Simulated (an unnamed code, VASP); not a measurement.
**Au in VASP and in the unnamed code**

File INCAR:

```
PREC     = Accurate       # precision mode
ENCUT    = 520            # plane-wave cutoff, eV
EDIFF    = 1E-6           # SCF threshold, eV
ISMEAR   = 0              # smearing method
SIGMA    = 0.15           # smearing width, eV
LREAL    = False          # projectors in reciprocal space
LASPH    = True           # aspherical terms in the spheres
NELM     = 80             # most SCF steps
ALGO     = Fast           # electronic algorithm
ISIF     = 2              # what is computed and relaxed
LWAVE    = False          # write WAVECAR
LCHARG   = True           # write CHGCAR
GGA      = CA             # functional
LELF     = True           # ELF
LVHAR    = True         
NBANDS   = 12             # bands
```

KPOINTS

```
regular mesh
0
Gamma
  22 22 22
```

POSCAR

```
Au
1.0
    0.0000000000      1.9815357957      2.1796893753
    1.9815357957      0.0000000000      2.1796893753
    1.9815357957      1.9815357957      0.0000000000
Au
1
Direct
    0.0000000000      0.0000000000      0.0000000000
```

Input for the unnamed code:

```yaml
crystal:
  lattice:
    - [0.0, 1.9815357957, 2.1796893753]
    - [1.9815357957, 0.0, 2.1796893753]
    - [1.9815357957, 1.9815357957, 0.0]
  atoms:
    - { symbol: Au, position: [0.0, 0.0, 0.0] }
basis:
  ecutwfc: 420
kpoints:
  mp_grid: { grid: [22, 22, 22] }
hamiltonian:
  xc: lda
scf:
  occupations: { method: gaussian, width: 0.15 }
output:
  forces: true
  stress: true
  eigenvalues: true
```

Alike in both runs: task single point; functional LDA; k mesh 22 × 22 × 22; occupations gaussian, width 0.15 eV; no spin polarisation.

|  | VASP | unnamed code |
| --- | --- | --- |
| version | VASP 6.6.1 | unnamed code |
| potentials or method | VASP PAW LDA potentials, release 64 (Au) | scalar-relativistic, plane waves, PAW |
| plane-wave cutoff (eV) | 520 | 420 |
| valence electrons in the cell | 11 | 19 |

```tsv
	VASP	unnamed code	unnamed code less VASP
gap on the k mesh at the Fermi level (eV)	none	none	-
pressure (GPa)	-4.7	-5.2	-0.47
traceless stress, the component that is largest in VASP (GPa)	-2.53	-2.43	+0.102
```

LDA's correlation is that of Perdew and Zunger in VASP and of Perdew and Wang (1992) in the unnamed code. A gap of «none» marks a metal or a gap that the smearing closes. VASP's potentials hold 11 valence electrons a cell and the unnamed code's 19, so a difference there can come from the potentials and not from the codes.

Neither program's run includes spin-orbit coupling.
